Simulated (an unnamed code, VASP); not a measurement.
## One calculation of Mn, two programs

```
Mn
1.0
     2.25192    0.00000    0.00000
     0.00000    2.25192    0.00000
     0.00000    0.00000    2.25192
Mn
1
Cartesian
  0.0000 0.0000 0.0000
```

Alike in both runs: functional PBEsol; k mesh 24 × 24 × 24; occupations gaussian, width 0.1 eV; no spin polarisation.

The unnamed code relaxed the structure, and its values are those at the end. VASP's run is a single point on that final structure, the one shown.

```csv
,VASP,unnamed code
version,VASP 6.6.1,unnamed code
potentials or method,"VASP PAW PBE potentials, release 64 (Mn_pv)","scalar-relativistic, plane waves, PAW"
plane-wave cutoff (eV),520,420
valence electrons in the cell,13,15
```

```csv
,VASP,unnamed code,unnamed code less VASP
gap on the k mesh at the Fermi level (eV),none,none,-
pressure (GPa),0.4,0.0,-0.38
```

VASP's potentials were made for PBE, not for PBEsol. A gap of «none» marks a metal or a gap that the smearing closes. VASP's potentials hold 13 valence electrons a cell and the unnamed code's 15, so a difference there can come from the potentials and not from the codes.
